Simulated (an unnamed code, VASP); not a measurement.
One calculation of CdHgS2, two programs

Contents of INCAR:

```
PREC     = Accurate       # precision mode
ENCUT    = 630            # plane-wave cutoff, eV
EDIFF    = 1E-7           # SCF threshold, eV
ISMEAR   = 0              # smearing method
SIGMA    = 0.1            # smearing width, eV
LREAL    = F              # projectors in reciprocal space
LASPH    = T              # aspherical terms in the spheres
NELM     = 120            # most SCF steps
ALGO     = Normal         # electronic algorithm
ISIF     = 3              # what is computed and relaxed
LWAVE    = F              # write WAVECAR
LCHARG   = F              # write CHGCAR
GGA      = PE             # functional
IBRION   = 2              # ionic algorithm
NSW      = 90             # ionic steps
EDIFFG   = -0.04          # ionic threshold
GGA_COMPAT= F            
NELMIN   = 4
```

Contents of KPOINTS:

```
Automatic mesh
0
Gamma
  4 4 4
```

File POSCAR:

```
CdHgS2
1.0
    4.1109427700      0.0000000000      0.0000000000
    0.0000000000      4.1109427700      0.0000000000
    0.0000000000      0.0000000000      5.8137510200
Cd Hg S
1 1 2
Direct
    0.0000000000      0.0000000000      0.0000000000
    0.5000000000      0.5000000000      0.5000000000
    0.5000000000      0.0000000000      0.2500000000
    0.0000000000      0.5000000000      0.7500000000
```

Input for the unnamed code:

```yaml
crystal:
  lattice:
    - [4.11094277, 0.0, 0.0]
    - [0.0, 4.11094277, 0.0]
    - [0.0, 0.0, 5.81375102]
  atoms:
    - { symbol: Cd, position: [0.0, 0.0, 0.0] }
    - { symbol: Hg, position: [0.5, 0.5, 0.5] }
    - { symbol: S, position: [0.5, 0.0, 0.25] }
    - { symbol: S, position: [0.0, 0.5, 0.75] }
basis:
  ecutwfc: 420
kpoints:
  mp_grid: { grid: [4, 4, 4] }
hamiltonian:
  xc: pbe
scf:
  occupations: { method: gaussian, width: 0.1 }
  lower_state_search: "off"
output:
  forces: true
  stress: true
  eigenvalues: true
relax:
  adjacent_minimum: "off"
  f_tol: 0.04
  max_steps: 70
  cell: { stress_tol: 0.4 }
```

Alike in both runs: task relaxation of cell and atoms; functional PBE; k mesh 4 × 4 × 4; occupations gaussian, width 0.1 eV; no spin polarisation.

|  | VASP | unnamed code |
| --- | --- | --- |
| version | VASP 6.6.1 | unnamed code |
| potentials or method | VASP PAW PBE potentials, release 64 (Cd_sv_GW, Hg_sv_GW, S) | scalar-relativistic, plane waves, PAW |
| plane-wave cutoff (eV) | 630 | 420 |
| valence electrons in the cell | 52 | 52 |

The unnamed code gave:

```
gap on the k mesh at the Fermi level, each at its own relaxed structure (eV)  : 0.22
relaxed volume (Å³/atom)                                                      : 26.46
relaxed length of the cell vector where the two differ most in proportion (Å) : 4.221
```

**Question.** Estimate VASP's values.

**Answer.** gap on the k mesh at the Fermi level, each at its own relaxed structure (eV): 0.22; relaxed volume (Å³/atom): 26.41; relaxed length of the cell vector where the two differ most in proportion (Å): 4.218.

Spin-orbit coupling is off throughout.

How long it took:

- unnamed code: 16 s of wall time on 1 thread of an Arm Neoverse V2, started by `dft run input.yaml --threads 1 --pin off --max-ram 2560MiB --backend cpu --events-out ev --progress --plain --runs-dir out`.

Each time is that of a single run on a shared host, so it is rough. The unnamed code's time covers its whole relaxation, of 3 steps. The unnamed code was a development build. These times show the scale of the cost.
